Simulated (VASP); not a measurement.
Crystal: Hf2Pd2Se2Br2O3.

```
Hf Pd Se Br O
1.0
     5.76070    0.00000    0.00000
    -0.52247    5.84720    0.00000
    -1.48845   -0.88663    6.65037
Hf Pd Se Br O
2 2 2 2 3
Cartesian
  3.5663 2.0054 2.3269
  0.5360 2.1234 3.9504
  3.9014 0.0250 5.6428
  0.4486 4.9633 2.3858
  2.0505 1.5287 6.2325
  2.4084 4.1009 3.5262
  4.1661 5.6578 1.0212
  -0.4146 4.0351 5.7341
  4.5029 1.1680 3.9254
  1.7542 1.0717 2.7176
  -0.4211 3.0842 2.4395
```

Base run:

* Program: VASP 6.6.1
* Functional: RPBE
* Potentials or basis: VASP PAW PBE potentials, release 64 (Hf_pv, Pd, Se, Br, O)
* Cutoff: 520 eV
* k mesh: 5 × 5 × 4
* Occupations: fermi-dirac, width 0.05 eV
* Spin: no spin polarisation

Its results: band gap on the k mesh 0.23 eV (least direct gap 0.49 eV); pressure 2.2 GPa; largest force 0.164 eV/Å.

Task: After a change of settings the same cell gave: band gap on the k mesh 1.07 eV (least direct gap 1.13 eV); pressure -3.7 GPa; largest force 0.562 eV/Å. Which change was it?
A. functional from RPBE to PBE; further incar settings from ALGO = Normal; EDIFF = 1e-07; NBANDS = 53 to ALGO = Normal; EDIFF = 1e-06; NBANDS = 53
B. functional from RPBE to PBEsol; further incar settings from ALGO = Normal; EDIFF = 1e-07; NBANDS = 53 to ALGO = Normal; EDIFF = 1e-06; NBANDS = 53
C. functional from RPBE to r2SCANh; k mesh from 5 × 5 × 4 to 2 × 2 × 2
D. functional from RPBE to PBE

Result: C.

Caveats: some runs use coarse meshes; the PAW data sets were made with another functional, which shifts forces and pressure a little; spin-orbit coupling is left out, which moves the levels of the heavy elements.

Wall times with 11 atoms in the input: PBE single point (2 runs), 15 min each on one MPI rank; PBEsol single point, 18 min on one MPI rank; RPBE single point, 18 min on one MPI rank; r2SCANh single point, 20 min on 2 MPI ranks. They ran on Intel Xeon 8481C or Intel Xeon Platinum 8259CL (Skylake/Cascade Lake). Launch command of the longest: `mpirun -np 2 vasp_std > vasp.out`. Each time covers all that its run computed. The hosts were shared with other jobs.
